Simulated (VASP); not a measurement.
# TiO2 (P1) in VASP: single point with r2SCAN+D3(BJ)

Aim: the single point of TiO2 with r2SCAN+D3(BJ).

Everything below comes from runs of VASP 6.6.1. Logs are shortened: lines on timing, memory, paths and dates and some standing lists are left out, and cuts for length are marked.

### Step 1. The cell of the first run

The typed cell holds 12 atoms: a = 6.435 Å, b = 6.435 Å, c = 6.616 Å, α = 106.18°, β = 106.18°, γ = 34.04°.

### Step 2. Single point, r2SCAN+D3(BJ)

Input file POSCAR:

```
TiO2
1.0
    6.1535770000     -1.8834680000      0.0000000000
    6.1535770000      1.8834680000      0.0000000000
   -1.9283260000      0.0000000000      6.3289670000
Ti O
4 8
Direct
    0.7899326171      0.8198773785      0.7052177709
    0.1836644341     -0.0287628542      0.6910132412
    0.2167571624      0.0863594068      0.2642453342
    0.8138423932      0.9475850424      0.2365156905
    0.0691757722      0.0011629363      0.3672795260
    0.6896039870      0.5558613378      0.6656378521
    0.2343404180      0.0049231940     -0.0159583705
    0.9186276139      0.9531915141      0.6672020884
    0.6871156690      0.7197151079      0.3479398771
    0.7848926468      0.9635524382      0.9769050779
    0.2605299281      0.2614856120      0.5919449414
    0.2808183005      0.4614956468      0.2478761542
```

Input file INCAR.step1:

```
PREC = Accurate ; ENCUT = 520
ISMEAR = -1 ; SIGMA = 0.36
LREAL = False ; LASPH = True
NELM = 80 ; NBANDS = 60
GGA = PE ; ALGO = Normal
EDIFF = 1E-4 ; LWAVE = True
LCHARG = False
```

Input file INCAR.step2:

```
PREC = Accurate ; ENCUT = 520
EDIFF = 1E-7 ; ISMEAR = -1
SIGMA = 0.36 ; LREAL = False
LASPH = True ; NELM = 80
ALGO = Normal ; ISIF = 2
LWAVE = False ; LCHARG = False
METAGGA = R2SCAN ; LMIXTAU = True
IVDW = 12 ; VDW_S6 = 1.0
VDW_S8 = 0.78981345 ; VDW_A1 = 0.49484001
VDW_A2 = 5.73083694 ; NBANDS = 60
ISTART = 1
```

Input file KPOINTS:

```
Automatic mesh
0
Gamma
  5 5 3
```

Potentials or basis: VASP PAW PBE potentials, release 64 (Ti_sv, O).

Started as:

```sh
$ cat potpaw_PBE.64/Ti_sv/POTCAR potpaw_PBE.64/O/POTCAR > POTCAR
$ cp INCAR.step1 INCAR
$ mpirun -np 1 vasp_std > vasp.out
$ cp INCAR.step2 INCAR
$ mpirun -np 1 vasp_std > vasp.out
```

OUTCAR:

```text
PREC = Accurate
   ENCUT = 520
   EDIFF = 1E-7
   ISMEAR = -1
   LREAL = False
   LASPH = True
   NELM = 80
   ISIF = 2
   METAGGA = R2SCAN
   IVDW = 12
   ISTART = 1
 IVDW          = 12

 ion  position               nearest neighbor table
   1  0.790  0.820  0.705-   8 1.70  10 1.77  11 1.99  11 2.09   6 2.20   9 2.33
   2  0.184  0.971  0.691-   8 1.77   6 1.85   7 1.86   5 2.07   6 2.13
   3  0.217  0.086  0.264-   9 1.73   5 1.76   7 1.79  11 2.21   9 2.30
   4  0.814  0.948  0.237-  10 1.70  12 1.80   5 1.88  12 1.98
   5  0.069  0.001  0.367-   3 1.76   4 1.88   2 2.07
   6  0.690  0.556  0.666-   2 1.85   2 2.13   1 2.20
   7  0.234  0.005  0.984-   3 1.79   2 1.86
   8  0.919  0.953  0.667-   1 1.70   2 1.77
   9  0.687  0.720  0.348-   3 1.73   3 2.30   1 2.33
  10  0.785  0.964  0.977-   4 1.70   1 1.77
  11  0.261  0.261  0.592-   1 1.99   1 2.09   3 2.21
  12  0.281  0.461  0.248-   4 1.80   4 1.98

  LATTYP: Found a base centered monoclinic cell.
 ALAT       =    12.3071540000
 B/A-ratio  =     0.3060769370
 C/A-ratio  =     0.5375907576
 COS(beta)  =    -0.2914546766

  Lattice vectors:

 A1 = (   6.1535770000,  -1.8834680000,   0.0000000000)
 A2 = (   6.1535770000,   1.8834680000,   0.0000000000)
 A3 = (  -1.9283260000,   0.0000000000,   6.3289670000)

Analysis of symmetry for initial positions (statically):
=====================================================================
 Subroutine PRICEL returns:
 Original cell was already a primitive cell.

 Routine SETGRP: Setting up the symmetry group for a
 base centered monoclinic supercell.

 Subroutine GETGRP returns: Found  1 space group operations
 (whereof  1 operations were pure point group operations)
 out of a pool of  4 trial point group operations.

The static configuration has the point symmetry C_1 .

Analysis of symmetry for dynamics (positions and initial velocities):
=====================================================================
 Subroutine PRICEL returns:
 Original cell was already a primitive cell.

 Routine SETGRP: Setting up the symmetry group for a
 base centered monoclinic supercell.

 Subroutine GETGRP returns: Found  1 space group operations
 (whereof  1 operations were pure point group operations)
 out of a pool of  4 trial point group operations.

The dynamic configuration has the point symmetry C_1 .

 Subroutine INISYM returns: Found  1 space group operations
 (whereof  1 operations are pure point group operations),
 and found     1 'primitive' translations

----------------------------------------------------------------------------------------

                                     Primitive cell

  volume of cell :     146.7063

  direct lattice vectors                    reciprocal lattice vectors
     6.153577000 -1.883468000  0.000000000     0.081253554 -0.265467744  0.024756542
     6.153577000  1.883468000  0.000000000     0.081253554  0.265467744  0.024756542
    -1.928326000  0.000000000  6.328967000     0.000000000  0.000000000  0.158003668

  length of vectors
     6.435368024  6.435368024  6.616212243     0.278725939  0.278725939  0.158003668

  position of ions in fractional coordinates (direct lattice)
     0.789932617  0.819877379  0.705217771
     0.183664434  0.971237146  0.691013241
     0.216757162  0.086359407  0.264245334
     0.813842393  0.947585042  0.236515690
     0.069175772  0.001162936  0.367279526
     0.689603987  0.555861338  0.665637852
     0.234340418  0.004923194  0.984041629
     0.918627614  0.953191514  0.667202088
     0.687115669  0.719715108  0.347939877
     0.784892647  0.963552438  0.976905078
     0.260529928  0.261485612  0.591944941
     0.280818301  0.461495647  0.247876154

  ion indices of the primitive-cell ions
   primitive index   ion index
                 1           1
                 2           2
                 3           3
                 4           4
                 5           5
                 6           6
                 7           7
                 8           8
                 9           9
                10          10
                11          11
                12          12

----------------------------------------------------------------------------------------

 KPOINTS: Automatic mesh

Automatic generation of k-mesh.
 Grid dimensions read from file:
 generate k-points for:    5    5    3

 Generating k-lattice:

  Cartesian coordinates                     Fractional coordinates (reciprocal lattice)
     0.016250711 -0.053093549  0.004951308     0.200000000  0.000000000  0.000000000
     0.016250711  0.053093549  0.004951308     0.000000000  0.200000000  0.000000000
     0.000000000  0.000000000  0.052667889     0.000000000  0.000000000  0.333333333

  Length of vectors
     0.055745188  0.055745188  0.052667889

  Shift w.r.t. Gamma in fractional coordinates (k-lattice)
     0.000000000  0.000000000  0.000000000

 Subroutine IBZKPT returns following result:
 ===========================================

 Found     38 irreducible k-points:

 Following reciprocal coordinates:
            Coordinates               Weight
  0.000000  0.000000  0.000000      1.000000
  0.200000 -0.000000  0.000000      2.000000
  0.000000 -0.200000  0.000000      2.000000
  0.400000 -0.000000  0.000000      2.000000
  0.000000 -0.400000  0.000000      2.000000
  0.200000  0.200000  0.000000      2.000000
[... 16 lines left out ...]
  0.200000  0.200000  0.333333      2.000000
  0.400000  0.200000  0.333333      2.000000
 [... further k-points ...]
   k-points           NKPTS =     38   k-points in BZ     NKDIM =     38   number of bands    NBANDS=     60
   number of dos      NEDOS =    301   number of ions     NIONS =     12
   total plane-waves  NPLWV = 115200
   dimension x,y,z NGX =    48 NGY =   48 NGZ =   50
   dimension x,y,z NGXF=    96 NGYF=   96 NGZF=  100
   ions per type =               4   8
   NGX,Y,Z   is equivalent  to a cutoff of  12.40, 12.40, 12.56 a.u.
   NGXF,Y,Z  is equivalent  to a cutoff of  24.80, 24.80, 25.13 a.u.
 SYSTEM =  unknown system
   PREC   = accura    normal or accurate (medium, high low for compatibility)
   ISTART =      1    job   : 0-new  1-cont  2-samecut
   ICHARG =      0    charge: 1-file 2-atom 10-const
   ISPIN  =      1    spin polarized calculation?
   LNONCOLLINEAR =      F non collinear calculations
   LSORBIT =      F    spin-orbit coupling
   LASPH  =      T    aspherical Exc in radial PAW
   ENCUT  =  520.0 eV  38.22 Ry    6.18 a.u.  11.97 11.97 12.30*2*pi/ulx,y,z
   NELM   =     80;   NELMIN=  2; NELMDL=  0     # of ELM steps
   EDIFF  = 0.1E-06   stopping-criterion for ELM
   LREAL  =      F    real-space projection
   EDIFFG = 0.1E-05   stopping-criterion for IOM
   NSW    =      0    number of steps for IOM
   IBRION =     -1    ionic relax: 0-MD 1-quasi-New 2-CG
   NFREE  =      0    steps in history (QN), initial steepest desc. (CG)
   ISIF   =      2    stress and relaxation
   ISYM   =      2    0-nonsym 1-usesym 2-fastsym
   POTIM  = 0.5000    time-step for ionic-motion
   TEBEG  =    0.0;   TEEND  =   0.0 temperature during run
   PSTRESS=    0.0 pullay stress
   NELECT =      96.0000    total number of electrons
   NUPDOWN=      -1.0000    fix difference up-down
   EMIN   =  10.00;   EMAX   =-10.00  energy-range for DOS
   EFERMI =   0.00;   METHOD = LEGACY
   ISMEAR =    -1;   SIGMA  =   0.36  broadening in eV -4-tet -1-fermi 0-gaus
   EFERMI_NEDOS =   21; number of points for ismear=-14 and -15
   IALGO  =     38    algorithm
   IMIX   =      4    mixing-type and parameters
     AMIX     =   0.40;   BMIX     =  1.00
     AMIX_MAG =   1.60;   BMIX_MAG =  1.00
  volume/ion in A,a.u.               =      12.23        82.50
  Fermi-wavevector in a.u.,A,eV,Ry     =   1.421289  2.685846 27.484611  2.020062
  Thomas-Fermi vector in A             =   2.542114
   LORBIT       =      0    0 simple, 1 ext, 2 COOP (PROOUT), +10 PAW based schemes
   METAGGA = R2SCAN    functional components
   LHFCALC =     F    Hartree Fock is set to
   AEXX    =    0.0000 exact exchange contribution
   IVDW    =    12    specifies the selected vdW correction
   LEPSILON=     F    determine dielectric tensor
   LRPA    =     F    only Hartree local field effects (RPA)
 non-spin polarized calculation
  energy-cutoff  :      520.00
  volume of cell :      146.71
 maximum number of plane-waves:      3965
   NGX = 23   NGY = 23   NGZ = 25

 number of electron      95.9999989 magnetization

 Free energy of the ion-electron system (eV)
  ---------------------------------------------------
  ext. energy  EPLUGINS =         0.00000000
  ---------------------------------------------------
  free energy    TOTEN  =      -135.46671169 eV

  energy without entropy =     -135.24559936  energy(sigma->0) =     -135.35615552

 E-fermi :   4.1382     XC(G=0): -10.9836

 val. band max:        2.6528834703   @ k =  -0.4000   0.4000  -0.3333
 cond. band min:       5.6804716055   @ k =   0.4000   0.4000   0.0000
 fundamental gap:      3.0275881352
 Fermi energy:         4.1381663746

 k-point     1 :       0.0000    0.0000    0.0000
  band No.  band energies     occupation
      1     -55.8714      2.00000
      2     -55.8505      2.00000
      3     -55.8227      2.00000
      4     -55.5200      2.00000
      5     -31.4669      2.00000
      6     -31.3884      2.00000
[... 52 lines left out ...]
     59       7.7189      0.00010
     60       7.9849      0.00005

 k-point     2 :       0.2000   -0.0000    0.0000
  band No.  band energies     occupation
      1     -55.8694      2.00000
      2     -55.8511      2.00000
      3     -55.8217      2.00000
      4     -55.5192      2.00000
      5     -31.4497      2.00000
      6     -31.3821      2.00000
[... 1383 lines left out ...]
      4     -55.5194      2.00000
      5     -31.4023      2.00000
      6     -31.3723      2.00000
[... 52 lines left out ...]
     59       7.6515      0.00012
     60       7.7332      0.00009

 [... further k-points ...]

------------------------ aborting loop because EDIFF is reached ----------------------------------------

 Edisp (eV)   -1.19176

 E8    (eV) :    -0.3666

  FORCE on cell =-STRESS in cart. coord.  units (eV):
  Direction    XX          YY          ZZ          XY          YZ          ZX
  --------------------------------------------------------------------------------------
  -------------------------------------------------------------------------------------
  Total      10.99953    -6.51753     8.77849    -4.72789     0.77399    -4.21752
  in kB     120.12569   -71.17782    95.86972   -51.63322     8.45272   -46.05953
  external pressure =       48.27 kB  Pullay stress =        0.00 kB

 VOLUME and BASIS-vectors are now :
 -----------------------------------------------------------------------------
  energy-cutoff  :      520.00
  volume of cell :      146.71
      direct lattice vectors                 reciprocal lattice vectors
     6.153577000 -1.883468000  0.000000000     0.081253554 -0.265467744  0.024756542
     6.153577000  1.883468000  0.000000000     0.081253554  0.265467744  0.024756542
    -1.928326000  0.000000000  6.328967000     0.000000000  0.000000000  0.158003668

 POSITION                                       TOTAL-FORCE (eV/Angst)
 -----------------------------------------------------------------------------------
      8.54620      0.05640      4.46330        -4.155091     -0.161802     -3.001790
      5.77428      1.48337      4.37340         2.630388      0.682947      0.457651
      1.35570     -0.24560      1.67240         2.425576      2.695695      0.786969
     10.38300      0.25190      1.49690        -0.992573      0.083127      2.591404
     -0.27540     -0.12810      2.32450        -0.886526      0.781444      0.204483
      6.38050     -0.25190      4.21280        -0.203893      0.558343      1.247448
     -0.42523     -0.43210      6.22797         0.161780      0.505739     -0.446741
     10.23180      0.06510      4.22270         1.447609     -0.284219     -1.999224
      7.98610      0.06140      2.20210         1.945488     -2.469373     -1.075077
      8.87540      0.33650      6.18280        -0.145828      0.191774     -1.103315
      2.07080      0.00180      3.74640        -0.242059     -0.645824      1.926250
      4.08990      0.34030      1.56880        -1.984872     -1.937851      0.411942
 -----------------------------------------------------------------------------------
    total drift:                                0.002181     -0.000065      0.005476

  FREE ENERGIE OF THE ION-ELECTRON SYSTEM (eV)
  ---------------------------------------------------
  free  energy   TOTEN  =      -136.6584703792 eV

  energy  without entropy=     -136.4373580488  energy(sigma->0) =     -136.54791421
```

Run time: 38 min. Hardware: 1 thread of Intel Xeon 8481C, shared host; peak memory 0.51 GiB.

Results:

```yaml
Free_energy: -136.6585 eV
Pressure: 4.8 GPa
Largest_force: 5.129 eV/Å
Band_gap_on_the_k_mesh: 3.03 eV (least direct gap 3.15 eV)
Dispersion_energy_per_atom: -0.099 eV
```

Forces on the atoms (eV/Å):
```
Ti  -4.155 -0.162 -3.002
Ti   2.630  0.683  0.458
Ti   2.426  2.696  0.787
Ti  -0.993  0.083  2.591
O   -0.887  0.781  0.204
O   -0.204  0.558  1.247
O    0.162  0.506 -0.447
O    1.448 -0.284 -1.999
O    1.945 -2.469 -1.075
O   -0.146  0.192 -1.103
O   -0.242 -0.646  1.926
O   -1.985 -1.938  0.412
```

Levels at points of the mesh, in eV from the valence-band top:
```csv
k point,band 46,band 47,band 48,band 49,band 50,band 51
"(0.00, 0.00, 0.00)",-0.66,-0.56,-0.20,3.07,3.14,3.24
```

Caveat: the stress differs along the axes, from -7 to 12 GPa; so wide a smearing shifts energies and pressures; the PAW data sets were made with another functional, which shifts forces and pressure a little. A k mesh can miss the band edges.
